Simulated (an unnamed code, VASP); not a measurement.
**Pd in VASP and in the unnamed code**

File INCAR:

```
  ALGO = Normal
  EDIFF = 1E-6
  ENCUT = 520
  GGA = PS
  ISIF = 2
  ISMEAR = -1
  ISPIN = 2
  LASPH = T
  LCHARG = T
  LELF = T
  LMAXMIX = 4
  LORBIT = 11
  LREAL = F
  LVHAR = T
  LWAVE = F
  MAGMOM = -0.467 -0.467
  NBANDS = 21
  NELM = 150
  PREC = Accurate
  SIGMA = 0.05
```

The input KPOINTS:

```
k-points
0
Gamma
  11 11 11
```

POSCAR

```
Pd
1.0
    0.0000000000      2.9530681823      2.9530681823
    2.9530681823      0.0000000000      2.9530681823
    2.9530681823      2.9530681823      0.0000000000
Pd
2
Direct
    0.1250000000      0.1250000000      0.1250000000
    0.8750000000      0.8750000000      0.8750000000
```

Input for the unnamed code:

```yaml
crystal:
  lattice:
    - [0.0, 2.9530681823, 2.9530681823]
    - [2.9530681823, 0.0, 2.9530681823]
    - [2.9530681823, 2.9530681823, 0.0]
  atoms:
    - { symbol: Pd, position: [0.125, 0.125, 0.125], spin: -0.467 }
    - { symbol: Pd, position: [0.875, 0.875, 0.875], spin: -0.467 }
hamiltonian:
  xc: pbesol
  pseudopotentials:
    kind: paw
    paw:
      Pd: "pseudopotentials/Pd.paw"
basis:
  ecutwfc: 420
  fft_grid_basis: typed
kpoints:
  mp_grid: { grid: [11, 11, 11], shift: [0, 0, 0] }
magnetization:
  spin_polarized: true
scf:
  occupations: { method: fermi_dirac, width: 0.05 }
  lower_state_search: "off"
output:
  stress: true
```

Alike in both runs: task single point; functional PBEsol; k mesh 11 × 11 × 11; occupations fermi-dirac, width 0.05 eV; collinear spin.

|  | VASP | unnamed code |
| --- | --- | --- |
| version | VASP 6.6.1 | unnamed code |
| potentials or method | VASP PAW PBE potentials, release 64 (Pd) | plane waves (420 eV) with PAW, scalar-relativistic |
| plane-wave cutoff (eV) | 520 | 420 |
| valence electrons in the cell | 20 | 36 |

|  | VASP | unnamed code | unnamed code less VASP |
| --- | --- | --- | --- |
| pressure (GPa) | -7.2 | -7.0 | +0.19 |
| net moment per atom (μB) | 0.47 | 0.47 | +0.001 |
| size of the moment on the site where the two differ most (μB) | 0.46 | 0.46 | -0.003 |

VASP's potentials were made for PBE, not for PBEsol, and the unnamed code warns of the same on its side. Site moments also hang on the region over which each program counts them. VASP's potentials hold 20 valence electrons a cell and the unnamed code's 36, so a difference there can come from the potentials and not from the codes.
